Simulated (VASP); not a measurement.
# Al2BP3 (P3m1) in VASP: a series of runs

Al2BP3 is run at these levels: PBE; tasks: single point, relaxation of cell and atoms.

All numbers are computed with VASP 6.6.1; they aren't measurements. Logs are shortened: lines on timing, memory, paths and dates and some standing lists are left out, and cuts for length are marked.

**1. The cell of the first run**

It takes space group P3m1 (No. 156, trigonal). Conventional cell: a = 3.601 Å, b = 3.601 Å, c = 8.821 Å, α = 90.00°, β = 90.00°, γ = 120.00°. Within 2.9 Å of Al (site symmetry 3m) lie 4 P at 2.21 Å. Al (site symmetry 3m) has 4 P at 2.21 Å within 2.9 Å. B (site symmetry 3m) has 4 P at 2.21 Å within 2.9 Å. Within 2.9 Å of P (site symmetry 3m) lie 3 B at 2.21 Å and 1 Al at 2.21 Å. Within 2.9 Å of P (site symmetry 3m) lie 4 Al at 2.21 Å. P (site symmetry 3m) has 3 Al at 2.21 Å and 1 B at 2.21 Å within 2.9 Å.

**2. Single point, PBE**

Input file INCAR:

```
SYSTEM = Al2BP3
PREC = Accurate ; ENCUT = 520
EDIFF = 1E-6 ; ISMEAR = 0
SIGMA = 0.1 ; LREAL = .False.
LASPH = .True. ; NELM = 80
ALGO = Normal ; ISIF = 2
LWAVE = .False. ; LCHARG = .False.
GGA = PE ; NBANDS = 21
```

Input file KPOINTS:

```
regular mesh
0
Gamma
  6 6 2
  0 0 0
```

Input file POSCAR:

```
Al2BP3
1.0
    3.6010285800      0.0000000000      0.0000000000
   -1.8005142900      3.1185822300      0.0000000000
    0.0000000000      0.0000000000      8.8206825800
Al B P
2 1 3
Direct
    0.3333333300      0.6666666700      0.6666666700
    0.6666666700      0.3333333300      0.3333333300
    0.0000000000      0.0000000000      0.0000000000
    0.3333333300      0.6666666700      0.9166666700
    0.6666666700      0.3333333300      0.5833333300
    0.0000000000      0.0000000000      0.2500000000
```

Potentials or basis: VASP PAW PBE potentials, release 64 (Al, B, P).

Command:

```console
> cat potpaw_PBE.64/Al/POTCAR potpaw_PBE.64/B/POTCAR potpaw_PBE.64/P/POTCAR > POTCAR
> mpirun -np 1 vasp_std > vasp.out
```

OUTCAR:

```text
SYSTEM = Al2BP3
   PREC = Accurate
   ENCUT = 520
   EDIFF = 1E-6
   ISMEAR = 0
   LREAL = .False.
   LASPH = .True.
   NELM = 80
   ISIF = 2
   GGA = PE

 ion  position               nearest neighbor table
   1  0.333  0.667  0.667-   5 2.21   5 2.21   4 2.21   5 2.21
   2  0.667  0.333  0.333-   6 2.21   6 2.21   6 2.21   5 2.21
   3  0.000  0.000  0.000-   4 2.21   4 2.21   4 2.21   6 2.21
   4  0.333  0.667  0.917-   3 2.21   3 2.21   3 2.21   1 2.21
   5  0.667  0.333  0.583-   1 2.21   1 2.21   2 2.21   1 2.21
   6  0.000  0.000  0.250-   2 2.21   2 2.21   2 2.21   3 2.21

  LATTYP: Found a hexagonal cell.
 ALAT       =     3.6010285800
 C/A-ratio  =     2.4494897455

  Lattice vectors:

 A1 = (   3.6010285800,   0.0000000000,   0.0000000000)
 A2 = (  -1.8005142900,   3.1185822300,   0.0000000000)
 A3 = (   0.0000000000,   0.0000000000,   8.8206825800)

Analysis of symmetry for initial positions (statically):
=====================================================================
 Subroutine PRICEL returns:
 Original cell was already a primitive cell.

 Routine SETGRP: Setting up the symmetry group for a
 hexagonal supercell.

 Subroutine GETGRP returns: Found  6 space group operations
 (whereof  6 operations were pure point group operations)
 out of a pool of 24 trial point group operations.

The static configuration has the point symmetry C_3v.

Analysis of symmetry for dynamics (positions and initial velocities):
=====================================================================
 Subroutine PRICEL returns:
 Original cell was already a primitive cell.

 Routine SETGRP: Setting up the symmetry group for a
 hexagonal supercell.

 Subroutine GETGRP returns: Found  6 space group operations
 (whereof  6 operations were pure point group operations)
 out of a pool of 24 trial point group operations.

The dynamic configuration has the point symmetry C_3v.

 Subroutine INISYM returns: Found  6 space group operations
 (whereof  6 operations are pure point group operations),
 and found     1 'primitive' translations

----------------------------------------------------------------------------------------

                                     Primitive cell

  volume of cell :      99.0572

  direct lattice vectors                    reciprocal lattice vectors
     3.601028580  0.000000000  0.000000000     0.277698435  0.160329266  0.000000000
    -1.800514290  3.118582230  0.000000000     0.000000000  0.320658532  0.000000000
     0.000000000  0.000000000  8.820682580     0.000000000  0.000000000  0.113369911

  length of vectors
     3.601028580  3.601028580  8.820682580     0.320658532  0.320658532  0.113369911

  position of ions in fractional coordinates (direct lattice)
     0.333333330  0.666666670  0.666666670
     0.666666670  0.333333330  0.333333330
     0.000000000  0.000000000  0.000000000
     0.333333330  0.666666670  0.916666670
     0.666666670  0.333333330  0.583333330
     0.000000000  0.000000000  0.250000000

  ion indices of the primitive-cell ions
   primitive index   ion index
                 1           1
                 2           2
                 3           3
                 4           4
                 5           5
                 6           6

----------------------------------------------------------------------------------------

 KPOINTS: regular mesh

Automatic generation of k-mesh.
 Grid dimensions read from file:
 generate k-points for:    6    6    2

 Generating k-lattice:

  Cartesian coordinates                     Fractional coordinates (reciprocal lattice)
     0.046283072  0.026721544  0.000000000     0.166666667  0.000000000  0.000000000
     0.000000000  0.053443089  0.000000000     0.000000000  0.166666667  0.000000000
     0.000000000  0.000000000  0.056684956     0.000000000  0.000000000  0.500000000

  Length of vectors
     0.053443089  0.053443089  0.056684956

  Shift w.r.t. Gamma in fractional coordinates (k-lattice)
     0.000000000  0.000000000  0.000000000

 Subroutine IBZKPT returns following result:
 ===========================================

 Found     14 irreducible k-points:

 Following reciprocal coordinates:
            Coordinates               Weight
  0.000000  0.000000  0.000000      1.000000
  0.166667  0.000000  0.000000      6.000000
  0.333333 -0.000000  0.000000      6.000000
  0.500000  0.000000  0.000000      3.000000
  0.166667  0.166667  0.000000      6.000000
  0.333333  0.166667  0.000000     12.000000
  0.333333  0.333333  0.000000      2.000000
  0.000000  0.000000  0.500000      1.000000
  0.166667  0.000000  0.500000      6.000000
  0.333333 -0.000000  0.500000      6.000000
  0.500000  0.000000  0.500000      3.000000
  0.166667  0.166667  0.500000      6.000000
  0.333333  0.166667  0.500000     12.000000
  0.333333  0.333333  0.500000      2.000000
   k-points           NKPTS =     14   k-points in BZ     NKDIM =     14   number of bands    NBANDS=     21
   number of dos      NEDOS =    301   number of ions     NIONS =      6
   total plane-waves  NPLWV =  54880
   dimension x,y,z NGX =    28 NGY =   28 NGZ =   70
   dimension x,y,z NGXF=    56 NGYF=   56 NGZF=  140
   ions per type =               2   1   3
   NGX,Y,Z   is equivalent  to a cutoff of  12.93, 12.93, 13.19 a.u.
   NGXF,Y,Z  is equivalent  to a cutoff of  25.85, 25.85, 26.39 a.u.
 SYSTEM =  Al2BP3
   PREC   = accura    normal or accurate (medium, high low for compatibility)
   ISTART =      0    job   : 0-new  1-cont  2-samecut
   ICHARG =      2    charge: 1-file 2-atom 10-const
   ISPIN  =      1    spin polarized calculation?
   LNONCOLLINEAR =      F non collinear calculations
   LSORBIT =      F    spin-orbit coupling
   LASPH  =      T    aspherical Exc in radial PAW
   ENCUT  =  520.0 eV  38.22 Ry    6.18 a.u.   6.70  6.70 16.40*2*pi/ulx,y,z
   NELM   =     80;   NELMIN=  2; NELMDL= -5     # of ELM steps
   EDIFF  = 0.1E-05   stopping-criterion for ELM
   LREAL  =      F    real-space projection
   EDIFFG = 0.1E-04   stopping-criterion for IOM
   NSW    =      0    number of steps for IOM
   IBRION =     -1    ionic relax: 0-MD 1-quasi-New 2-CG
   NFREE  =      0    steps in history (QN), initial steepest desc. (CG)
   ISIF   =      2    stress and relaxation
   ISYM   =      2    0-nonsym 1-usesym 2-fastsym
   POTIM  = 0.5000    time-step for ionic-motion
   TEBEG  =    0.0;   TEEND  =   0.0 temperature during run
   PSTRESS=    0.0 pullay stress
   NELECT =      24.0000    total number of electrons
   NUPDOWN=      -1.0000    fix difference up-down
   EMIN   =  10.00;   EMAX   =-10.00  energy-range for DOS
   EFERMI =   0.00;   METHOD = LEGACY
   ISMEAR =     0;   SIGMA  =   0.10  broadening in eV -4-tet -1-fermi 0-gaus
   EFERMI_NEDOS =   21; number of points for ismear=-14 and -15
   IALGO  =     38    algorithm
   IMIX   =      4    mixing-type and parameters
     AMIX     =   0.40;   BMIX     =  1.00
     AMIX_MAG =   1.60;   BMIX_MAG =  1.00
  volume/ion in A,a.u.               =      16.51       111.41
  Fermi-wavevector in a.u.,A,eV,Ry     =   1.020587  1.928629 14.171792  1.041597
  Thomas-Fermi vector in A             =   2.154164
   LORBIT       =      0    0 simple, 1 ext, 2 COOP (PROOUT), +10 PAW based schemes
   GGA     = PE    functional components
   LHFCALC =     F    Hartree Fock is set to
   AEXX    =    0.0000 exact exchange contribution
   IVDW    =     0    specifies the selected vdW correction
   LEPSILON=     F    determine dielectric tensor
   LRPA    =     F    only Hartree local field effects (RPA)
 non-spin polarized calculation
 Gauss-broadening in eV      SIGMA  =   0.10
  energy-cutoff  :      520.00
  volume of cell :       99.06
 maximum number of plane-waves:      2708
 NGX is ok and might be reduce to    28

 number of electron      24.0000000 magnetization

 Free energy of the ion-electron system (eV)
  ---------------------------------------------------
  ext. energy  EPLUGINS =         0.00000000
  ---------------------------------------------------
  free energy    TOTEN  =       -31.05163626 eV

  energy without entropy =      -31.05163626  energy(sigma->0) =      -31.05163626

 E-fermi :   6.2948     XC(G=0):  -9.8570

 val. band max:        5.8363223005   @ k =   0.0000   0.0000   0.0000
 cond. band min:       7.0802606143   @ k =   0.5000   0.0000   0.0000
 fundamental gap:      1.2439383138
 Fermi energy:         6.2948317039

 k-point     1 :       0.0000    0.0000    0.0000
  band No.  band energies     occupation
      1      -7.0834      2.00000
      2      -5.7273      2.00000
      3      -5.5936      2.00000
      4       0.4632      2.00000
      5       0.7282      2.00000
      6       4.8292      2.00000
[... 13 lines left out ...]
     20      10.8754      0.00000
     21      10.9902      0.00000

 k-point     2 :       0.1667    0.0000    0.0000
  band No.  band energies     occupation
      1      -6.7486      2.00000
      2      -5.4343      2.00000
      3      -5.2892      2.00000
      4       0.5647      2.00000
      5       0.9028      2.00000
      6       2.9755      2.00000
[... 13 lines left out ...]
     20      11.6616      0.00000
     21      12.1206      0.00000

 k-point     3 :       0.3333   -0.0000    0.0000
  band No.  band energies     occupation
      1      -5.8173      2.00000
      2      -4.7281      2.00000
      3      -4.4984      2.00000
      4      -0.1634      2.00000
      5       0.3725      2.00000
      6       1.2756      2.00000
[... 13 lines left out ...]
     20      12.3622      0.00000
     21      12.6295      0.00000

 k-point     4 :       0.5000    0.0000    0.0000
  band No.  band energies     occupation
      1      -4.8199      2.00000
      2      -4.5956      2.00000
      3      -3.8719      2.00000
      4      -0.9340      2.00000
      5      -0.4449      2.00000
      6      -0.2072      2.00000
[... 13 lines left out ...]
     20      12.1984      0.00000
     21      13.0698      0.00000

 k-point     5 :       0.1667    0.1667    0.0000
  band No.  band energies     occupation
      1      -6.1110      2.00000
      2      -4.9097      2.00000
      3      -4.7433      2.00000
      4       0.3001      2.00000
      5       0.8175      2.00000
      6       2.0341      2.00000
[... 13 lines left out ...]
     20      11.3012      0.00000
     21      11.7507      0.00000

 k-point     6 :       0.3333    0.1667    0.0000
  band No.  band energies     occupation
      1      -5.0380      2.00000
      2      -4.3436      2.00000
      3      -4.0022      2.00000
      4      -0.6746      2.00000
      5      -0.0977      2.00000
      6       0.4374      2.00000
[... 13 lines left out ...]
     20      12.5666      0.00000
     21      13.5858      0.00000

 k-point     7 :       0.3333    0.3333    0.0000
  band No.  band energies     occupation
      1      -4.3707      2.00000
      2      -4.0784      2.00000
      3      -3.9834      2.00000
      4      -0.7173      2.00000
      5       0.0723      2.00000
      6       0.3197      2.00000
[... 13 lines left out ...]
     20      13.0166      0.00000
     21      13.6737      0.00000
[... 51 lines left out ...]
      1      -5.6015      2.00000
      2      -5.3472      2.00000
      3      -3.9996      2.00000
      4      -0.3595      2.00000
      5       0.3963      2.00000
      6       1.3515      2.00000
[... 13 lines left out ...]
     20      13.4247      0.00000
     21      13.4291      0.00000

 k-point    11 :       0.5000    0.0000    0.5000
  band No.  band energies     occupation
      1      -4.8818      2.00000
      2      -4.3333      2.00000
      3      -4.1363      2.00000
      4      -1.0145      2.00000
      5      -0.2874      2.00000
      6       0.2074      2.00000
[... 13 lines left out ...]
     20      13.8783      0.00000
     21      13.9616      0.00000

 k-point    12 :       0.1667    0.1667    0.5000
  band No.  band energies     occupation
      1      -5.8744      2.00000
      2      -5.6267      2.00000
      3      -4.1291      2.00000
      4      -0.3233      2.00000
      5       1.4149      2.00000
      6       1.6591      2.00000
[... 13 lines left out ...]
     20      11.7434      0.00000
     21      12.2153      0.00000

 k-point    13 :       0.3333    0.1667    0.5000
  band No.  band energies     occupation
      1      -4.9139      2.00000
      2      -4.6262      2.00000
      3      -3.8430      2.00000
      4      -0.6351      2.00000
      5      -0.1110      2.00000
      6       0.5473      2.00000
[... 13 lines left out ...]
     20      12.2012      0.00000
     21      13.2623      0.00000

 k-point    14 :       0.3333    0.3333    0.5000
  band No.  band energies     occupation
      1      -4.3687      2.00000
      2      -4.0747      2.00000
      3      -3.9803      2.00000
      4      -0.8154      2.00000
      5      -0.0832      2.00000
      6       0.1282      2.00000
[... 13 lines left out ...]
     20      12.6755      0.00000
     21      13.4387      0.00000

------------------------ aborting loop because EDIFF is reached ----------------------------------------

  FORCE on cell =-STRESS in cart. coord.  units (eV):
  Direction    XX          YY          ZZ          XY          YZ          ZX
  --------------------------------------------------------------------------------------
  -------------------------------------------------------------------------------------
  Total        7.3970260      7.3970260      7.4394842     -0.0000000      0.0000000      0.0000000
  in kB      119.6414763    119.6414763    120.3282074     -0.0000000      0.0000000      0.0000000
  external PRESSURE =     119.8703867 kB  Pullay stress =       0.0000000 kB

 VOLUME and BASIS-vectors are now :
 -----------------------------------------------------------------------------
  energy-cutoff  :      520.00
  volume of cell :       99.06
      direct lattice vectors                 reciprocal lattice vectors
     3.601028580  0.000000000  0.000000000     0.277698435  0.160329266  0.000000000
    -1.800514290  3.118582230  0.000000000     0.000000000  0.320658532  0.000000000
     0.000000000  0.000000000  8.820682580     0.000000000  0.000000000  0.113369911

 POSITION                                       TOTAL-FORCE (eV/Angst)
 -----------------------------------------------------------------------------------
     -0.00000      2.07905      5.88046        -0.000000      0.000000     -0.031595
      1.80051      1.03953      2.94023        -0.000000      0.000000     -0.414392
      0.00000      0.00000      0.00000        -0.000000      0.000000      0.139852
     -0.00000      2.07905      8.08563         0.000000     -0.000000      3.602481
      1.80051      1.03953      5.14540         0.000000      0.000000      0.134254
      0.00000      0.00000      2.20517        -0.000000      0.000000     -3.430599
 -----------------------------------------------------------------------------------
    total drift:                               -0.000000      0.000000     -0.000016

  FREE ENERGIE OF THE ION-ELECTRON SYSTEM (eV)
  ---------------------------------------------------
  free  energy   TOTEN  =       -31.0516362611 eV

  energy  without entropy=      -31.0516362611  energy(sigma->0) =      -31.05163626
```

Wall time 19 s (1 thread of Intel Xeon 6975P-C (Granite Rapids), shared host); peak memory 0.22 GiB.

Results:

| Property | Result |
| --- | --- |
| Free energy | -31.0516 eV |
| Pressure | 12.0 GPa |
| Largest force | 3.602 eV/Å |
| Band gap on the k mesh | 1.24 eV (least direct gap 2.28 eV) |

Forces in eV/Å, atoms in the order of the input:
```
Al   0.000  0.000 -0.032
Al   0.000  0.000 -0.414
B    0.000  0.000  0.140
P    0.000  0.000  3.602
P    0.000  0.000  0.134
P    0.000  0.000 -3.431
```

Caveat: the cell stands under pressure; forces of over 1 eV/Å act on the atoms, so gaps and moduli don't describe the material at rest. A k mesh can miss the band edges.

(Continued in part 2 of 3.)
